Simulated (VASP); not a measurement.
Write the native input for VASP 6.6.1 that does the following.

```
Task                   : single point
Functional             : PBE
Potentials or basis    : VASP PAW PBE potentials, release 64 (Al, B, N)
Cutoff                 : 520 eV
k mesh                 : 4 × 4 × 6
Occupations            : gaussian, width 0.1 eV
Spin                   : no spin polarisation
Dipole correction      : no
Further INCAR settings : ALGO = Normal; EDIFF = 1e-07; NBANDS = 19
```

The structure of Al3B2N lies in POSCAR:

```
Al3B2N
1.0
    3.4502733449     -3.5691082023      0.0000000000
    3.4502733449      3.5691082023      0.0000000000
    0.0000000000      0.0000000000      3.0840600163
Al B N
3 2 1
Direct
    0.0000000000      0.0000000000      0.0000000000
    0.5000000000      0.0000000000      0.5000000000
    0.0000000000      0.5000000000      0.5000000000
    0.3100407104      0.6899592896      0.0000000000
    0.6899592896      0.3100407104      0.0000000000
    0.5000000000      0.5000000000      0.0000000000
```

The cell was generated, and may not be a known phase.

One way to write it, as run:

INCAR

```
SYSTEM = Al3B2N
ALGO = Normal
EDIFF = 1E-7
ENCUT = 520
GGA = PE
ISIF = 2
ISMEAR = 0
LASPH = .TRUE.
LCHARG = .FALSE.
LREAL = .FALSE.
LWAVE = .FALSE.
NBANDS = 19
NELM = 100
PREC = Accurate
SIGMA = 0.1
```

KPOINTS

```
k-points
0
G
  4 4 6
  0 0 0
```

Potentials or basis: VASP PAW PBE potentials, release 64 (Al, B, N).

Run with:

```console
$ cat potpaw_PBE.64/Al/POTCAR potpaw_PBE.64/B/POTCAR potpaw_PBE.64/N/POTCAR > POTCAR
$ mpirun -np 1 vasp_std > vasp.out
```

Results of the run:

- Pressure: -0.1 GPa
- Largest force: 0.011 eV/Å
- Band gap on the k mesh: zero (bands 10 and 11 overlap by 2.28 eV)

It took 21 s on 1 thread of AMD EPYC 9R45 96-Core Processor (Zen 5), with other jobs on the host, peak memory 0.17 GiB.
